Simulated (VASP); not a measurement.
Runs of VASP 6.6.1 on NiO. Symmetry: Fm-3m, No. 225, cubic system. The conventional cell has a = 4.183 Å, b = 4.183 Å, c = 4.183 Å, α = 90.00°, β = 90.00°, γ = 90.00°. Ni (site symmetry m-3m) has 6 O at 2.09 Å within 2.8 Å. O (site symmetry m-3m) has 6 Ni at 2.09 Å within 2.8 Å. 

| potentials or basis | spin | fixed moment (μB) | cutoff (eV) | second run | gap on the mesh (eV) | pressure (GPa) | moment (μB) |
| --- | --- | --- | --- | --- | --- | --- | --- |
| VASP PAW PBE potentials, release 64 (Ni, O) | collinear, ferromagnetic start | 0.5 | 520 | - | - | -17.4 | 0.50 |
| VASP PAW PBE potentials, release 64 (Ni_sv_GW, O) | collinear, ferromagnetic start | - | 600 | valence_matched | (b) | -3.5 | 2.00 |
| VASP PAW PBE potentials, release 64 (Ni, O) | collinear, zero start | 0.0 | 520 | - | - | -18.3 | 0.00 |
| VASP PAW PBE potentials, release 64 (Ni_sv_GW, O) | collinear, ferromagnetic start | 1.5 | 600 | valence_matched | - | -8.2 | 1.50 |
| VASP PAW PBE potentials, release 64 (Ni_sv_GW, O) | off | - | 600 | valence_matched | none | -15.5 | - |
| VASP PAW PBE potentials, release 64 (Ni_sv_GW, O) | collinear, ferromagnetic start | 0.5 | 600 | valence_matched | - | (c) | 0.50 |
| VASP PAW PBE potentials, release 64 (Ni, O) | collinear, ferromagnetic start | - | 520 | - | 1.16 | -5.9 | 2.00 |
| VASP PAW PBE potentials, release 64 (Ni, O) | collinear, ferromagnetic start | 1.5 | 520 | - | - | -10.3 | 1.50 |
| VASP PAW PBE potentials, release 64 (Ni, O) | collinear, ferromagnetic start | 2.0 | 520 | - | - | -5.9 | 2.00 |
| VASP PAW PBE potentials, release 64 (Ni_sv_GW, O) | collinear, zero start | 0.0 | 600 | valence_matched | - | (a) | 0.00 |

Alike in all rows: task single point; level PBEsol+U; Ni d U = 4.0 eV; cell as given; k mesh 8 × 8 × 8; smearing gaussian 0.05 eV.

Estimate the missing entries.

(a) -17.1; (b) 1.28; (c) -14.7.

Caveats: the PAW data sets were made with another functional, which shifts forces and pressure a little; the total moment is fixed, so each spin has its own Fermi level (some runs); a cell with one magnetic atom can't hold antiferromagnetic order, which such compounds often take (some runs); U without spin polarisation on a metal has little footing (some runs).

A k mesh can miss the band edges.

A gap of «none» marks levels without a gap at the run's occupations.

The runs don't all hold the same shells in valence.

Cost: 10 timed runs behind this (PBEsol+U single point; inputs of 2 atoms) needed 8.2 to 43 s of wall time each (median 12 s), on one MPI rank of various AMD EPYC and Intel Xeon processors. Launch command: `mpirun -np 1 vasp_std > vasp.out`. The hosts were shared, so the times are rough.
